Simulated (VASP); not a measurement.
Input of a VASP 6.6.1 run:

INCAR

```
SYSTEM = Nd
PREC = Accurate
ENCUT = 600
EDIFF = 1E-6
ISMEAR = -1
SIGMA = 0.1
LREAL = .FALSE.
LASPH = .TRUE.
NELM = 200
ALGO = Normal
ISIF = 2
LWAVE = .FALSE.
LCHARG = .FALSE.
ISPIN = 2
MAGMOM = 3.9
LORBIT = 11
LMAXMIX = 6
GGA = PS
NBANDS = 17
GGA_COMPAT = .FALSE.
```

Contents of KPOINTS:

```
Automatic mesh
0
G
  7 7 7
  0 0 0
```

Contents of POSCAR:

```
Nd
1.0
   -1.8996578879      1.8996578879      1.8996578879
    1.8996578879     -1.8996578879      1.8996578879
    1.8996578879      1.8996578879     -1.8996578879
Nd
1
Direct
   -0.0154844321     -0.0060160276     -0.0020145611
```

Potentials or basis: VASP PAW PBE potentials, release 64 (Nd).

Launch:

```console
$ cat potpaw_PBE.64/Nd/POTCAR > POTCAR
$ mpirun -np 1 vasp_std > vasp.out
```

(1) Predict the site moments.

(2) What does it give for the net moment?

(3) Predict the pressure.

Answers

(1) Nd +3.37 μB.

(2) 4.12 μB per cell.

(3) 0.1 GPa.

Caveat: the magnetic or orbital state may not be the lowest; the PAW data sets were made with another functional, which shifts forces and pressure a little.

Timing: the PBEsol single point behind this took 46 s of wall time on one MPI rank of Intel Xeon 8481C. The host was shared with other jobs, which can slow a run.
